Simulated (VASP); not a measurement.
A run of VASP 6.6.1 is set up as follows.

Contents of INCAR:

```
PREC = Accurate ; ENCUT = 600
EDIFF = 1E-6 ; ISMEAR = -1
SIGMA = 0.0112 ; LREAL = False
LASPH = True ; NELM = 120
ALGO = Normal ; ISIF = 2
LWAVE = False ; LCHARG = False
GGA = PE ; NBANDS = 27
GGA_COMPAT = False
```

KPOINTS

```
regular mesh
0
Gamma
  5 5 3
```

POSCAR

```
HfBeSe
1.0
    3.5058410000      0.0000000000      0.0000000000
    0.0000000000      3.5058410000      0.0000000000
    0.0000000000      0.0000000000      7.7907570000
Se Be Hf
2 2 2
Direct
    0.0000000000      0.5000000000      0.6180000000
    0.5000000000      0.0000000000      0.3820000000
    0.0000000000      0.0000000000      0.0000000000
    0.5000000000      0.5000000000      0.0000000000
    0.0000000000      0.5000000000      0.2670000000
    0.5000000000      0.0000000000      0.7330000000
```

Potentials or basis: VASP PAW PBE potentials, release 64 (Se, Be, Hf_pv).

Command:

```console
$ cat potpaw_PBE.64/Se/POTCAR potpaw_PBE.64/Be/POTCAR potpaw_PBE.64/Hf_pv/POTCAR > POTCAR
$ mpirun -np 1 vasp_std > vasp.out
```

Question: Estimate the pressure.

Answer: 11.4 GPa.

Question: Predict the band gap on the k mesh.

Answer: Zero (bands 18 and 19 overlap by 0.98 eV).

Question: Predict the largest force.

Answer: 0.719 eV/Å.

Forces on the atoms (eV/Å):
```
Se   0.000  0.000  0.719
Se   0.000  0.000 -0.719
Be   0.000  0.000  0.000
Be   0.000  0.000  0.000
Hf   0.000  0.000 -0.510
Hf   0.000  0.000  0.510
```

Caveat: the cell stands under pressure; spin-orbit coupling is left out, which moves the levels of the heavy elements.

The PBE single point behind this (6 atoms in its input) needed 36 s (wall time) on one MPI rank of Intel Xeon (Emerald Rapids). The host was shared with other jobs, which can slow a run.
